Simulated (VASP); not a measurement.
# ZrOs3 (R-3m) in VASP: further runs

The runs below take ZrOs3 through single point, with LDA.

Program: VASP 6.6.1. These are calculated values, not measurements. Logs are shortened: lines on timing, memory, paths and dates and some standing lists are left out, and cuts for length are marked.

**1. The cell of the first run**

The structure is trigonal, space group R-3m (No. 166). Conventional cell: a = 4.403 Å, b = 4.403 Å, c = 10.785 Å, α = 90.00°, β = 90.00°, γ = 120.00°. Zr (site symmetry -3m) has 6 Os at 2.20 Å within 2.9 Å. Within 2.9 Å of Os (site symmetry 2/m) lie 2 Zr at 2.20 Å and 4 Os at 2.20 Å.

**2. Single point, LDA**

The input, INCAR:

```
SYSTEM = ZrOs3
ALGO = Fast
EDIFF = 1E-6
ENCUT = 520
ISIF = 2
ISMEAR = 0
LASPH = .TRUE.
LCHARG = .FALSE.
LREAL = .FALSE.
LWAVE = .FALSE.
NBANDS = 26
NELM = 100
PREC = Accurate
SIGMA = 0.15
```

The input, KPOINTS:

```
k-points
0
G
  14 14 14
  0 0 0
```

The input, POSCAR:

```
ZrOs3
1.0
    4.1509639238      1.0377409809      1.0377409809
    1.0377409809      4.1509639238      1.0377409809
    1.0377409809      1.0377409809      4.1509639238
Zr Os
1 3
Direct
    0.0000000000      0.0000000000      0.0000000000
    0.5000000000      0.5000000000      0.0000000000
    0.5000000000      0.0000000000      0.5000000000
    0.0000000000      0.5000000000      0.5000000000
```

Potentials or basis: VASP PAW LDA potentials, release 64 (Zr_sv, Os).

On the command line:

```bash
$ cat potpaw_LDA.64/Zr_sv/POTCAR potpaw_LDA.64/Os/POTCAR > POTCAR
$ mpirun -np 1 vasp_std > vasp.out
```

OUTCAR:

```text
SYSTEM = ZrOs3
   EDIFF = 1E-6
   ENCUT = 520
   ISIF = 2
   ISMEAR = 0
   LASPH = .TRUE.
   LREAL = .FALSE.
   NELM = 100
   PREC = Accurate

 ion  position               nearest neighbor table
   1  0.000  0.000  0.000-   3 2.20   4 2.20   2 2.20   4 2.20   2 2.20   3 2.20
   2  0.500  0.500  0.000-   3 2.20   4 2.20   1 2.20   3 2.20   1 2.20   4 2.20
   3  0.500  0.000  0.500-   1 2.20   2 2.20   2 2.20   4 2.20   1 2.20   4 2.20
   4  0.000  0.500  0.500-   1 2.20   2 2.20   1 2.20   3 2.20   2 2.20   3 2.20

  LATTYP: Found a face centered cubic cell.
 ALAT       =     6.2264458857

  Lattice vectors:

 A1 = (   4.1509639238,   1.0377409809,   1.0377409809)
 A2 = (   1.0377409809,   4.1509639238,   1.0377409809)
 A3 = (   1.0377409809,   1.0377409809,   4.1509639238)

Analysis of symmetry for initial positions (statically):
=====================================================================
 Subroutine PRICEL returns:
 Original cell was already a primitive cell.

 Routine SETGRP: Setting up the symmetry group for a
 face centered cubic supercell.

 Subroutine GETGRP returns: Found 12 space group operations
 (whereof 12 operations were pure point group operations)
 out of a pool of 48 trial point group operations.

The static configuration has the point symmetry D_3d.

Analysis of symmetry for dynamics (positions and initial velocities):
=====================================================================
 Subroutine PRICEL returns:
 Original cell was already a primitive cell.

 Routine SETGRP: Setting up the symmetry group for a
 face centered cubic supercell.

 Subroutine GETGRP returns: Found 12 space group operations
 (whereof 12 operations were pure point group operations)
 out of a pool of 48 trial point group operations.

The dynamic configuration has the point symmetry D_3d.

 Subroutine INISYM returns: Found 12 space group operations
 (whereof 12 operations are pure point group operations),
 and found     1 'primitive' translations

----------------------------------------------------------------------------------------

                                     Primitive cell

  volume of cell :      60.3477

  direct lattice vectors                    reciprocal lattice vectors
     4.150963924  1.037740981  1.037740981     0.267675444 -0.053535089 -0.053535089
     1.037740981  4.150963924  1.037740981    -0.053535089  0.267675444 -0.053535089
     1.037740981  1.037740981  4.150963924    -0.053535089 -0.053535089  0.267675444

  length of vectors
     4.402762108  4.402762108  4.402762108     0.278176481  0.278176481  0.278176481

  position of ions in fractional coordinates (direct lattice)
     0.000000000  0.000000000  0.000000000
     0.500000000  0.500000000  0.000000000
     0.500000000  0.000000000  0.500000000
     0.000000000  0.500000000  0.500000000

  ion indices of the primitive-cell ions
   primitive index   ion index
                 1           1
                 2           2
                 3           3
                 4           4

----------------------------------------------------------------------------------------

 KPOINTS: k-points

Automatic generation of k-mesh.
 Grid dimensions read from file:
 generate k-points for:   14   14   14

 Generating k-lattice:

  Cartesian coordinates                     Fractional coordinates (reciprocal lattice)
     0.019119675 -0.003823935 -0.003823935     0.071428571  0.000000000  0.000000000
    -0.003823935  0.019119675 -0.003823935     0.000000000  0.071428571  0.000000000
    -0.003823935 -0.003823935  0.019119675     0.000000000  0.000000000  0.071428571

  Length of vectors
     0.019869749  0.019869749  0.019869749

  Shift w.r.t. Gamma in fractional coordinates (k-lattice)
     0.000000000  0.000000000  0.000000000

 Subroutine IBZKPT returns following result:
 ===========================================

 Found    288 irreducible k-points:

 Following reciprocal coordinates:
            Coordinates               Weight
  0.000000  0.000000  0.000000      1.000000
  0.071429  0.000000  0.000000      6.000000
  0.071429  0.071429  0.071429      2.000000
  0.142857  0.000000  0.000000      6.000000
  0.142857  0.142857  0.142857      2.000000
  0.214286  0.000000  0.000000      6.000000
[... 16 lines left out ...]
  0.285714  0.071429  0.000000     12.000000
  0.071429  0.071429 -0.214286      6.000000
 [... further k-points ...]
   k-points           NKPTS =    288   k-points in BZ     NKDIM =    288   number of bands    NBANDS=     26
   number of dos      NEDOS =    301   number of ions     NIONS =      4
   total plane-waves  NPLWV =  46656
   dimension x,y,z NGX =    36 NGY =   36 NGZ =   36
   dimension x,y,z NGXF=    72 NGYF=   72 NGZF=   72
   ions per type =               1   3
   NGX,Y,Z   is equivalent  to a cutoff of  13.59, 13.59, 13.59 a.u.
   NGXF,Y,Z  is equivalent  to a cutoff of  27.19, 27.19, 27.19 a.u.
 SYSTEM =  ZrOs3
   PREC   = accura    normal or accurate (medium, high low for compatibility)
   ISTART =      0    job   : 0-new  1-cont  2-samecut
   ICHARG =      2    charge: 1-file 2-atom 10-const
   ISPIN  =      1    spin polarized calculation?
   LNONCOLLINEAR =      F non collinear calculations
   LSORBIT =      F    spin-orbit coupling
   LASPH  =      T    aspherical Exc in radial PAW
   ENCUT  =  520.0 eV  38.22 Ry    6.18 a.u.   8.19  8.19  8.19*2*pi/ulx,y,z
   NELM   =    100;   NELMIN=  2; NELMDL= -5     # of ELM steps
   EDIFF  = 0.1E-05   stopping-criterion for ELM
   LREAL  =      F    real-space projection
   EDIFFG = 0.1E-04   stopping-criterion for IOM
   NSW    =      0    number of steps for IOM
   IBRION =     -1    ionic relax: 0-MD 1-quasi-New 2-CG
   NFREE  =      0    steps in history (QN), initial steepest desc. (CG)
   ISIF   =      2    stress and relaxation
   ISYM   =      2    0-nonsym 1-usesym 2-fastsym
   POTIM  = 0.5000    time-step for ionic-motion
   TEBEG  =    0.0;   TEEND  =   0.0 temperature during run
   PSTRESS=    0.0 pullay stress
   NELECT =      36.0000    total number of electrons
   NUPDOWN=      -1.0000    fix difference up-down
   EMIN   =  10.00;   EMAX   =-10.00  energy-range for DOS
   EFERMI =   0.00;   METHOD = LEGACY
   ISMEAR =     0;   SIGMA  =   0.15  broadening in eV -4-tet -1-fermi 0-gaus
   EFERMI_NEDOS =   21; number of points for ismear=-14 and -15
   IALGO  =     68    algorithm
   IMIX   =      4    mixing-type and parameters
     AMIX     =   0.40;   BMIX     =  1.00
     AMIX_MAG =   1.60;   BMIX_MAG =  1.00
  volume/ion in A,a.u.               =      15.09       101.81
  Fermi-wavevector in a.u.,A,eV,Ry     =   1.378126  2.604280 25.840592  1.899230
  Thomas-Fermi vector in A             =   2.503216
   LORBIT       =      0    0 simple, 1 ext, 2 COOP (PROOUT), +10 PAW based schemes
   GGA     = CA    functional components
   LHFCALC =     F    Hartree Fock is set to
   AEXX    =    0.0000 exact exchange contribution
   IVDW    =     0    specifies the selected vdW correction
   LEPSILON=     F    determine dielectric tensor
   LRPA    =     F    only Hartree local field effects (RPA)
 non-spin polarized calculation
 RMM-DIIS sequential band-by-band and
 Gauss-broadening in eV      SIGMA  =   0.15
  energy-cutoff  :      520.00
  volume of cell :       60.35
 maximum number of plane-waves:      1660
 NGX is ok and might be reduce to    36

 number of electron      35.9999999 magnetization

 Free energy of the ion-electron system (eV)
  ---------------------------------------------------
  ext. energy  EPLUGINS =         0.00000000
  ---------------------------------------------------
  free energy    TOTEN  =       -24.94297068 eV

  energy without entropy =      -24.91113041  energy(sigma->0) =      -24.92705054

 E-fermi :   9.8846     XC(G=0): -13.0169

 val. band max:        9.8822052504   @ k =   0.3571   0.2143   0.3571
 cond. band min:       9.8867275207   @ k =   0.4286   0.4286   0.0000
 fundamental gap:      0.0045222703
 Fermi energy:         9.8846154780

 k-point     1 :       0.0000    0.0000    0.0000
  band No.  band energies     occupation
      1     -38.7990      2.00000
      2     -17.2242      2.00000
      3     -17.2242      2.00000
      4     -16.6867      2.00000
      5      -1.6702      2.00000
      6      -0.7757      2.00000
[... 18 lines left out ...]
     25      16.5086      0.00000
     26      16.5086      0.00000

 k-point     2 :       0.0714    0.0000    0.0000
  band No.  band energies     occupation
      1     -38.7880      2.00000
      2     -17.2934      2.00000
      3     -17.2474      2.00000
      4     -16.6914      2.00000
      5      -1.5517      2.00000
      6      -0.6813      2.00000
[... 18 lines left out ...]
     25      16.5728      0.00000
     26      17.0007      0.00000

 k-point     3 :       0.0714    0.0714    0.0714
  band No.  band energies     occupation
      1     -38.7989      2.00000
      2     -17.2244      2.00000
      3     -17.2244      2.00000
      4     -16.6886      2.00000
      5      -1.6654      2.00000
      6      -0.7753      2.00000
[... 18 lines left out ...]
     25      16.5222      0.00000
     26      16.5222      0.00000

 k-point     4 :       0.1429    0.0000    0.0000
  band No.  band energies     occupation
      1     -38.7571      2.00000
      2     -17.4839      2.00000
      3     -17.3114      2.00000
      4     -16.7044      2.00000
      5      -1.2300      2.00000
      6      -0.3809      2.00000
[... 18 lines left out ...]
     25      16.1809      0.00000
     26      17.5513      0.00000
[... 496 lines left out ...]
      1     -38.7874      2.00000
      2     -17.2939      2.00000
      3     -17.2495      2.00000
      4     -16.7029      2.00000
      5      -1.5231      2.00000
      6      -0.6794      2.00000
[... 18 lines left out ...]
     25      16.8862      0.00000
     26      17.4413      0.00000

 k-point    23 :       0.2857    0.0714    0.0000
  band No.  band energies     occupation
      1     -38.6811      2.00000
      2     -17.9114      2.00000
      3     -17.4785      2.00000
      4     -16.7376      2.00000
      5      -0.4672      2.00000
      6       0.5321      2.00000
[... 18 lines left out ...]
     25      15.7706      0.00000
     26      17.6307      0.00000

 k-point    24 :       0.0714    0.0714   -0.2143
  band No.  band energies     occupation
      1     -38.6616      2.00000
      2     -18.0362      2.00000
      3     -17.4992      2.00000
      4     -16.7424      2.00000
      5      -0.3758      2.00000
      6       1.0288      2.00000
[... 18 lines left out ...]
     25      15.5247      0.00000
     26      17.2425      0.00000

 [... further k-points ...]
[... 5 lines left out ...]
  --------------------------------------------------------------------------------------
  -------------------------------------------------------------------------------------
  Total       72.4447714     72.4447714     72.4447714    -37.5138203    -37.5138203    -37.5138203
  in kB     1923.3439962   1923.3439962   1923.3439962   -995.9584325   -995.9584325   -995.9584325
  external PRESSURE =    1923.3439962 kB  Pullay stress =       0.0000000 kB

 VOLUME and BASIS-vectors are now :
 -----------------------------------------------------------------------------
  energy-cutoff  :      520.00
  volume of cell :       60.35
      direct lattice vectors                 reciprocal lattice vectors
     4.150963924  1.037740981  1.037740981     0.267675444 -0.053535089 -0.053535089
     1.037740981  4.150963924  1.037740981    -0.053535089  0.267675444 -0.053535089
     1.037740981  1.037740981  4.150963924    -0.053535089 -0.053535089  0.267675444

 POSITION                                       TOTAL-FORCE (eV/Angst)
 -----------------------------------------------------------------------------------
      0.00000      0.00000      0.00000        -0.000000     -0.000000      0.000000
      2.59435      2.59435      1.03774        -0.000000     -0.000000      0.000000
      2.59435      1.03774      2.59435         0.000000     -0.000000      0.000000
      1.03774      2.59435      2.59435         0.000000      0.000000     -0.000000
 -----------------------------------------------------------------------------------
    total drift:                                0.000000      0.000000      0.000000

  FREE ENERGIE OF THE ION-ELECTRON SYSTEM (eV)
  ---------------------------------------------------
  free  energy   TOTEN  =       -24.9429706765 eV

  energy  without entropy=      -24.9111304102  energy(sigma->0) =      -24.92705054
```

Wall time 7 min (1 thread of AMD EPYC 9R45 (Zen 5), shared host); peak memory 0.47 GiB.

Results:

```yaml
Free_energy: -24.9430 eV
Pressure: 192.3 GPa
Band_gap_on_the_k_mesh: zero (bands 18 and 19 overlap by 3.89 eV)
```

Caveat: the cell stands under pressure; spin-orbit coupling is left out, which moves the levels of the heavy elements.

**3. Single point, LDA**

The input, INCAR:

```
SYSTEM = ZrOs3
PREC = Accurate
ENCUT = 520
EDIFF = 1E-6
ISMEAR = 0
SIGMA = 0.15
LREAL = .False.
LASPH = .True.
NELM = 100
ALGO = Fast
ISIF = 2
LWAVE = .False.
LCHARG = .True.
GGA = CA
LELF = .True.
LVHAR = .True.
NBANDS = 26
```

The input, KPOINTS:

```
regular mesh
0
Gamma
  14 14 14
  0 0 0
```

The input, POSCAR:

```
ZrOs3
1.0
    3.9717521635     -0.4250214492     -0.4250214492
   -0.4250214492      3.9717521635     -0.4250214492
   -0.4250214492     -0.4250214492      3.9717521635
Zr Os
1 3
Direct
    0.0000000000      0.0000000000      0.0000000000
    0.5000000000      0.5000000000      0.0000000000
    0.5000000000      0.0000000000      0.5000000000
    0.0000000000      0.5000000000      0.5000000000
```

Potentials or basis: VASP PAW LDA potentials, release 64 (Zr_sv, Os).

On the command line:

```bash
$ cat potpaw_LDA.64/Zr_sv/POTCAR potpaw_LDA.64/Os/POTCAR > POTCAR
$ mpirun -np 1 vasp_std > vasp.out
```

OUTCAR:

```text
SYSTEM = ZrOs3
   PREC = Accurate
   ENCUT = 520
   EDIFF = 1E-6
   ISMEAR = 0
   LREAL = .False.
   LASPH = .True.
   NELM = 100
   ISIF = 2
   GGA = CA

 ion  position               nearest neighbor table
   1  0.000  0.000  0.000-   2 2.54   3 2.54   4 2.54   4 2.54   3 2.54   2 2.54   4 3.11   3 3.11
                             2 3.11   3 3.11   4 3.11   2 3.11
   2  0.500  0.500  0.000-   1 2.54   3 2.54   4 2.54   3 2.54   4 2.54   1 2.54   3 3.11   3 3.11
                             1 3.11   4 3.11   4 3.11   1 3.11
   3  0.500  0.000  0.500-   1 2.54   2 2.54   4 2.54   2 2.54   1 2.54   4 2.54   4 3.11   1 3.11
                             1 3.11   4 3.11   2 3.11   2 3.11
   4  0.000  0.500  0.500-   1 2.54   2 2.54   3 2.54   1 2.54   2 2.54   3 2.54   3 3.11   1 3.11
                             2 3.11   3 3.11   2 3.11   1 3.11

  LATTYP: Found a trigonal (rhomboedric) cell.
 ALAT       =     4.0169766881
 COS(alpha) =    -0.1980352222

  Lattice vectors:

 A1 = (   3.9717521635,  -0.4250214492,  -0.4250214492)
 A2 = (  -0.4250214492,   3.9717521635,  -0.4250214492)
 A3 = (  -0.4250214492,  -0.4250214492,   3.9717521635)

Analysis of symmetry for initial positions (statically):
=====================================================================
 Subroutine PRICEL returns:
[... 173 lines left out ...]
  free energy    TOTEN  =       -44.43548040 eV

  energy without entropy =      -44.38095958  energy(sigma->0) =      -44.40821999

 E-fermi :  10.1265     XC(G=0): -13.5864

 val. band max:       10.1247187850   @ k =  -0.2857   0.3571   0.2857
 cond. band min:      10.1267349431   @ k =  -0.2143  -0.2857   0.1429
 fundamental gap:      0.0020161581
 Fermi energy:        10.1264603649

 k-point     1 :       0.0000    0.0000    0.0000
  band No.  band energies     occupation
      1     -38.1628      2.00000
      2     -16.5944      2.00000
      3     -16.4427      2.00000
      4     -16.4427      2.00000
      5       0.5177      2.00000
      6       3.0150      2.00000
[... 685 lines left out ...]
     25      13.8290      0.00000
     26      14.7835      0.00000

 [... further k-points ...]
[... 5 lines left out ...]
  --------------------------------------------------------------------------------------
  -------------------------------------------------------------------------------------
  Total        9.5710214      9.5710214      9.5710214      5.6644222      5.6644222      5.6644222
  in kB      254.1020731    254.1020731    254.1020731    150.3853511    150.3853511    150.3853511
  external PRESSURE =     254.1020731 kB  Pullay stress =       0.0000000 kB

 VOLUME and BASIS-vectors are now :
 -----------------------------------------------------------------------------
  energy-cutoff  :      520.00
  volume of cell :       60.35
      direct lattice vectors                 reciprocal lattice vectors
     3.971752164 -0.425021449 -0.425021449     0.258405443  0.030965942  0.030965942
    -0.425021449  3.971752164 -0.425021449     0.030965942  0.258405443  0.030965942
    -0.425021449 -0.425021449  3.971752164     0.030965942  0.030965942  0.258405443

 POSITION                                       TOTAL-FORCE (eV/Angst)
 -----------------------------------------------------------------------------------
      0.00000      0.00000      0.00000        -0.000000     -0.000000     -0.000000
      1.77337      1.77337     -0.42502         0.000000     -0.000000      0.000000
      1.77337     -0.42502      1.77337        -0.000000      0.000000     -0.000000
     -0.42502      1.77337      1.77337        -0.000000      0.000000      0.000000
 -----------------------------------------------------------------------------------
    total drift:                               -0.000000      0.000000     -0.000000

  FREE ENERGIE OF THE ION-ELECTRON SYSTEM (eV)
  ---------------------------------------------------
  free  energy   TOTEN  =       -44.4354803977 eV

  energy  without entropy=      -44.3809595803  energy(sigma->0) =      -44.40821999
```

Run time: 5.5 min. Hardware: 1 thread of AMD EPYC 9R45 (Zen 5), shared host; peak memory 0.44 GiB.

Results:

| Property | Result |
| --- | --- |
| Free energy | -44.4355 eV |
| Pressure | 25.4 GPa |
| Band gap on the k mesh | zero (bands 18 and 19 overlap by 2.78 eV) |

Stress tensor (GPa, compression positive):
```
25.41 15.04 15.04
15.04 25.41 15.04
15.04 15.04 25.41
```

Caveat: the cell stands under pressure; spin-orbit coupling is left out, which moves the levels of the heavy elements.
